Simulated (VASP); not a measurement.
# BaO (Fm-3m) in VASP: G0W0 quasiparticle levels with PBE

Aim: the G0W0 quasiparticle levels of BaO with PBE.

All numbers are computed with VASP 6.6.1; they aren't measurements. Logs are shortened: lines on timing, memory, paths and dates and some standing lists are left out, and cuts for length are marked.

## Step 1: The cell of the first run

It takes space group Fm-3m (No. 225, cubic). The conventional cell has a = 5.500 Å, b = 5.500 Å, c = 5.500 Å, α = 90.00°, β = 90.00°, γ = 90.00°. Ba (site symmetry m-3m) has 6 O at 2.75 Å within 3.6 Å. Within 3.6 Å of O (site symmetry m-3m) lie 6 Ba at 2.75 Å.

## Step 2: G0W0 quasiparticle levels, PBE

The input, POSCAR:

```
BaO
1.0
    0.0000000000      2.7500000000      2.7500000000
    2.7500000000      0.0000000000      2.7500000000
    2.7500000000      2.7500000000      0.0000000000
Ba O
1 1
Direct
    0.0000000000      0.0000000000      0.0000000000
    0.5000000000      0.5000000000      0.5000000000
```

The input, INCAR.step1:

```
ALGO = Normal ; EDIFF = 1E-8
ENCUT = 500 ; GGA = PE
ISMEAR = 0 ; LASPH = True
LCHARG = False ; LREAL = False
LWAVE = True ; NELM = 60
PREC = Accurate ; SIGMA = 0.01
```

The input, INCAR.step2:

```
ALGO = Exact ; EDIFF = 1E-8
ENCUT = 500 ; GGA = PE
ISMEAR = 0 ; ISTART = 1
LASPH = True ; LCHARG = False
LOPTICS = True ; LREAL = False
LWAVE = True ; NBANDS = 132
NELM = 1 ; PREC = Accurate
SIGMA = 0.01
```

The input, INCAR.step3:

```
ALGO = EVGW0 ; EDIFF = 1E-8
ENCUT = 500 ; ENCUTGW = 120.0
GGA = PE ; ISMEAR = 0
ISTART = 1 ; LASPH = True
LCHARG = False ; LREAL = False
LWAVE = False ; NBANDS = 132
NBANDSGW = 16 ; NELMGW = 1
NOMEGA = 96 ; OMEGAMAX = 30
PREC = Accurate ; PRECFOCK = Fast
SIGMA = 0.01
```

The input, KPOINTS:

```
k-points
0
Gamma
  6 6 6
```

Potentials or basis: VASP PAW PBE potentials, release 64 (Ba_sv_GW, O_GW).

Started as:

```sh
$ cat potpaw_PBE.64/Ba_sv_GW/POTCAR potpaw_PBE.64/O_GW/POTCAR > POTCAR
$ cp INCAR.step1 INCAR
$ mpirun -np 1 vasp_std > vasp.out
$ cp INCAR.step2 INCAR
$ mpirun -np 1 vasp_std > vasp.out
$ cp INCAR.step3 INCAR
$ mpirun -np 1 vasp_std > vasp.out
```

OUTCAR:

```text
EDIFF = 1E-8
   ENCUT = 500
   ENCUTGW = 120.0
   GGA = PE
   ISMEAR = 0
   ISTART = 1
   LASPH = True
   LREAL = False
   NELMGW = 1
   PREC = Accurate
   PRECFOCK = Fast

 ion  position               nearest neighbor table
   1  0.000  0.000  0.000-
   2  0.500  0.500  0.500-

  LATTYP: Found a face centered cubic cell.
 ALAT       =     5.5000000000

  Lattice vectors:

 A1 = (   0.0000000000,   2.7500000000,   2.7500000000)
 A2 = (   2.7500000000,   0.0000000000,   2.7500000000)
 A3 = (   2.7500000000,   2.7500000000,   0.0000000000)

Analysis of symmetry for initial positions (statically):
=====================================================================
 Subroutine PRICEL returns:
 Original cell was already a primitive cell.

 Routine SETGRP: Setting up the symmetry group for a
 face centered cubic supercell.

 Subroutine GETGRP returns: Found 48 space group operations
 (whereof 48 operations were pure point group operations)
 out of a pool of 48 trial point group operations.

The static configuration has the point symmetry O_h .

Analysis of symmetry for dynamics (positions and initial velocities):
=====================================================================
 Subroutine PRICEL returns:
 Original cell was already a primitive cell.

 Routine SETGRP: Setting up the symmetry group for a
 face centered cubic supercell.

 Subroutine GETGRP returns: Found 48 space group operations
 (whereof 48 operations were pure point group operations)
 out of a pool of 48 trial point group operations.

The dynamic configuration has the point symmetry O_h .

 Subroutine INISYM returns: Found 48 space group operations
 (whereof 48 operations are pure point group operations),
 and found     1 'primitive' translations

----------------------------------------------------------------------------------------

                                     Primitive cell

  volume of cell :      41.5938

  direct lattice vectors                    reciprocal lattice vectors
     0.000000000  2.750000000  2.750000000    -0.181818182  0.181818182  0.181818182
     2.750000000  0.000000000  2.750000000     0.181818182 -0.181818182  0.181818182
     2.750000000  2.750000000  0.000000000     0.181818182  0.181818182 -0.181818182

  length of vectors
     3.889087297  3.889087297  3.889087297     0.314918329  0.314918329  0.314918329

  position of ions in fractional coordinates (direct lattice)
     0.000000000  0.000000000  0.000000000
     0.500000000  0.500000000  0.500000000

  ion indices of the primitive-cell ions
   primitive index   ion index
                 1           1
                 2           2

----------------------------------------------------------------------------------------

 KPOINTS: k-points

Automatic generation of k-mesh.
 Grid dimensions read from file:
 generate k-points for:    6    6    6

 Generating k-lattice:

  Cartesian coordinates                     Fractional coordinates (reciprocal lattice)
    -0.030303030  0.030303030  0.030303030     0.166666667  0.000000000  0.000000000
     0.030303030 -0.030303030  0.030303030     0.000000000  0.166666667  0.000000000
     0.030303030  0.030303030 -0.030303030     0.000000000  0.000000000  0.166666667

  Length of vectors
     0.052486388  0.052486388  0.052486388

  Shift w.r.t. Gamma in fractional coordinates (k-lattice)
     0.000000000  0.000000000  0.000000000

 Subroutine IBZKPT returns following result:
 ===========================================

 Found     16 irreducible k-points:

 Following reciprocal coordinates:
            Coordinates               Weight
  0.000000  0.000000  0.000000      1.000000
  0.166667  0.000000  0.000000      8.000000
  0.333333  0.000000  0.000000      8.000000
  0.500000  0.000000  0.000000      4.000000
  0.166667  0.166667  0.000000      6.000000
  0.333333  0.166667  0.000000     24.000000
[... 8 lines left out ...]
 -0.333333  0.333333  0.166667     24.000000
 -0.333333  0.500000  0.166667     12.000000
   k-points           NKPTS =     16   k-points in BZ     NKDIM =    216   number of bands    NBANDS=    132
   number of dos      NEDOS =    301   number of ions     NIONS =      2
   total plane-waves  NPLWV =  21952
   dimension x,y,z NGX =    28 NGY =   28 NGZ =   28
   dimension x,y,z NGXF=    56 NGYF=   56 NGZF=   56
   ions per type =               1   1
   NGX,Y,Z   is equivalent  to a cutoff of  11.97, 11.97, 11.97 a.u.
   NGXF,Y,Z  is equivalent  to a cutoff of  23.94, 23.94, 23.94 a.u.
 SYSTEM =  unknown system
   PREC   = accura    normal or accurate (medium, high low for compatibility)
   ISTART =      1    job   : 0-new  1-cont  2-samecut
   ICHARG =      0    charge: 1-file 2-atom 10-const
   ISPIN  =      1    spin polarized calculation?
   LNONCOLLINEAR =      F non collinear calculations
   LSORBIT =      F    spin-orbit coupling
   LASPH  =      T    aspherical Exc in radial PAW
   ENCUT  =  500.0 eV  36.75 Ry    6.06 a.u.   7.09  7.09  7.09*2*pi/ulx,y,z
   NELM   =     60;   NELMIN=  2; NELMDL=  0     # of ELM steps
   EDIFF  = 0.1E-07   stopping-criterion for ELM
   LREAL  =      F    real-space projection
   EDIFFG = 0.1E-06   stopping-criterion for IOM
   NSW    =      0    number of steps for IOM
   IBRION =     -1    ionic relax: 0-MD 1-quasi-New 2-CG
   NFREE  =      0    steps in history (QN), initial steepest desc. (CG)
   ISIF   =      0    stress and relaxation
   ISYM   =      3    0-nonsym 1-usesym 2-fastsym
   POTIM  = 0.5000    time-step for ionic-motion
   TEBEG  =    0.0;   TEEND  =   0.0 temperature during run
   PSTRESS=    0.0 pullay stress
   NELECT =      16.0000    total number of electrons
   NUPDOWN=      -1.0000    fix difference up-down
   EMIN   =  10.00;   EMAX   =-10.00  energy-range for DOS
   EFERMI =   0.00;   METHOD = LEGACY
   ISMEAR =     0;   SIGMA  =   0.01  broadening in eV -4-tet -1-fermi 0-gaus
   EFERMI_NEDOS =   21; number of points for ismear=-14 and -15
   IALGO  =     38    algorithm
   IMIX   =      4    mixing-type and parameters
     AMIX     =   0.40;   BMIX     =  1.00
     AMIX_MAG =   1.60;   BMIX_MAG =  1.00
  volume/ion in A,a.u.               =      20.80       140.34
  Fermi-wavevector in a.u.,A,eV,Ry     =   1.190617  2.249940 19.287200  1.417569
  Thomas-Fermi vector in A             =   2.326698
   LORBIT       =      0    0 simple, 1 ext, 2 COOP (PROOUT), +10 PAW based schemes
   GGA     = PE    functional components
   LHFCALC =     T    Hartree Fock is set to
   PRECFOCK=fast      Normal, Fast or Accurate (Low or Medium for compatibility)
   ENCUT4O =  -1.0   cutoff for four orbital integrals eV
   NKREDX  =     1    reduce k-point grid by
   NKREDY  =     1    reduce k-point grid by
   NKREDZ  =     1    reduce k-point grid by
   AEXX    =    1.0000 exact exchange contribution
   HFSCREEN=    0.0000 screening length (either q_TF or 0.3 A-1)
   HFSCREENC=   0.0000 screening length for correlation (either q_TF or 0.3 A-1)
   ENCUTFOCK=  -1.0 apply spherical cutoff to Coloumb kernel
   IVDW    =     0    specifies the selected vdW correction
   LEPSILON=     F    determine dielectric tensor
   LRPA    =     F    only Hartree local field effects (RPA)
   LRPAFORCE           =     F    calculate RPA forces
   ENCUTGW             = 120.0    cutoff for response function in eV
   ENCUTGWSOFT         =  96.0    soft cutoff for Coulomb kernel in GW response function in eV
   ENCUTLF             =  -1.0    cutoff for local field effects
   NELMGW              =     1    number of iterations in solving QP/BSE equation
   NELMHF              =     1    number of iterations in the inner HF iteration
   NKREDLFX            =     1    NKREDLFY  =   1   NKREDLFZ  =   1
 non-spin polarized calculation
 Gauss-broadening in eV      SIGMA  =   0.01
  energy-cutoff  :      500.00
  volume of cell :       41.59
 maximum number of plane-waves:      1067
  NGX = 16; NGY = 16; NGZ = 16
   NGX = 15   NGY = 15   NGZ = 15
 maximum number of plane-waves:       137

 QP shifts <psi_nk| G(iteration)W_0 |psi_nk>: iteration 1
 for sc-GW calculations column KS-energies equals QP-energies in previous step
 and V_xc(KS)=  KS-energies - (<T + V_ion + V_H > + <T+V_H+V_ion>^1  + <V_x>^1)

 k-point   1 :       0.0000    0.0000    0.0000
  band No.  KS-energies  QP-energies   sigma(KS)   V_xc(KS)     V^pw_x(r,r')   Z            occupation Imag(sigma)

      1     -21.2644     -22.1984     -16.4254     -15.0260     -24.4547       0.6675       2.0000       1.3385
      2     -10.5358     -11.7372     -21.4850     -19.5192     -30.7261       0.6111       2.0000       0.6770
      3      -5.7401      -7.2413     -16.2239     -14.2972     -19.3263       0.7792       2.0000       0.1908
      4      -5.7401      -7.2413     -16.2239     -14.2972     -19.3263       0.7792       2.0000       0.1908
      5      -5.7401      -7.2413     -16.2239     -14.2972     -19.3263       0.7792       2.0000       0.1908
      6       4.0402       3.4376     -18.9459     -18.1121     -23.1850       0.7227       2.0000       0.1199
[... 8 lines left out ...]
     15      12.0532      14.0939      -7.4897     -10.0620      -2.1160       0.7933       0.0000      -0.1819
     16      15.1285      19.6739      -9.4547     -15.4577      -3.1191       0.7572       0.0000      -0.1576

 k-point   2 :       0.1667    0.0000    0.0000
  band No.  KS-energies  QP-energies   sigma(KS)   V_xc(KS)     V^pw_x(r,r')   Z            occupation Imag(sigma)

      1     -21.1964     -22.1336     -16.4662     -15.0671     -24.4537       0.6699       2.0000       1.3173
      2     -10.7289     -11.9304     -21.0745     -19.1319     -30.2506       0.6185       2.0000       0.6767
      3      -5.8081      -7.3046     -16.4632     -14.5358     -19.7303       0.7764       2.0000       0.2061
      4      -5.7721      -7.2778     -16.1901     -14.2570     -19.2795       0.7789       2.0000       0.1871
      5      -5.7721      -7.2778     -16.1901     -14.2570     -19.2795       0.7789       2.0000       0.1871
      6       3.5401       2.8524     -17.7298     -16.7772     -21.7518       0.7220       2.0000       0.1272
[... 8 lines left out ...]
     15      13.1606      15.8415      -8.1833     -11.5943      -2.5671       0.7859       0.0000      -0.1892
     16      14.9701      19.3804      -9.3690     -15.1582      -3.0811       0.7618       0.0000      -0.1640

 k-point   3 :       0.3333    0.0000    0.0000
  band No.  KS-energies  QP-energies   sigma(KS)   V_xc(KS)     V^pw_x(r,r')   Z            occupation Imag(sigma)

      1     -21.0547     -21.9976     -16.5526     -15.1561     -24.4522       0.6752       2.0000       1.2715
      2     -11.1179     -12.3091     -20.3167     -18.4112     -29.3885       0.6251       2.0000       0.6984
      3      -5.9314      -7.4275     -16.8992     -14.9685     -20.4730       0.7750       2.0000       0.2379
      4      -5.8341      -7.3539     -16.1274     -14.1807     -19.1912       0.7807       2.0000       0.1798
      5      -5.8341      -7.3539     -16.1274     -14.1807     -19.1912       0.7807       2.0000       0.1798
      6       2.7999       2.0011     -16.4403     -15.3284     -20.3690       0.7184       2.0000       0.1499
[... 234 lines left out ...]
      1     -20.9206     -21.8677     -16.6381     -15.2497     -24.4689       0.6821       2.0000       1.2436
      2     -11.0477     -12.2382     -20.5782     -18.6553     -29.7701       0.6191       2.0000       0.6990
      3      -6.6461      -8.1863     -15.6320     -13.6068     -19.0482       0.7605       2.0000       0.2749
      4      -6.6410      -8.1750     -15.8836     -13.8652     -19.4378       0.7600       2.0000       0.2878
      5      -5.8385      -7.3525     -16.4897     -14.5504     -19.7533       0.7807       2.0000       0.2000
      6       3.0275       2.2847     -17.5062     -16.4630     -21.7597       0.7121       2.0000       0.1506
[... 8 lines left out ...]
     15      14.8103      17.0481     -10.3291     -13.2180      -5.0440       0.7746       0.0000      -0.1974
     16      14.8589      19.2009      -8.8836     -14.5745      -2.5798       0.7630       0.0000      -0.1660

 k-point  16 :      -0.3333    0.5000    0.1667
  band No.  KS-energies  QP-energies   sigma(KS)   V_xc(KS)     V^pw_x(r,r')   Z            occupation Imag(sigma)

      1     -20.9018     -21.8497     -16.6505     -15.2650     -24.4768       0.6841       2.0000       1.2444
      2     -10.8963     -12.0871     -20.9650     -19.0236     -30.2641       0.6133       2.0000       0.6911
      3      -7.1005      -8.6661     -15.3769     -13.3147     -18.9777       0.7592       2.0000       0.3259
      4      -6.6272      -8.1608     -15.6764     -13.6575     -19.1015       0.7596       2.0000       0.2744
      5      -5.9555      -7.4692     -16.3741     -14.4222     -19.6750       0.7755       2.0000       0.2152
      6       3.3904       2.6922     -18.0518     -17.0774     -22.2924       0.7166       2.0000       0.1375
[... 8 lines left out ...]
     15      14.5007      15.6898     -10.3095     -11.8258      -5.3683       0.7842       0.0000      -0.2776
     16      14.6427      17.4416      -9.6568     -13.2551      -4.1639       0.7778       0.0000      -0.1487
```

It took 23 min on 1 thread of Intel Xeon 8259CL, shared host; peak memory 0.85 GiB.

Results:

* Quasiparticle gap: 3.01 eV
* Least direct quasiparticle gap: 3.01 eV
* Band gap of the starting levels on the mesh: 1.97 eV
* Least direct gap of the starting levels on the mesh: 1.97 eV

Caveat: bands, screening cutoff and mesh are small and nothing is extrapolated, so the quasiparticle values aren't converged; spin-orbit coupling is left out, which moves the levels of the heavy elements.
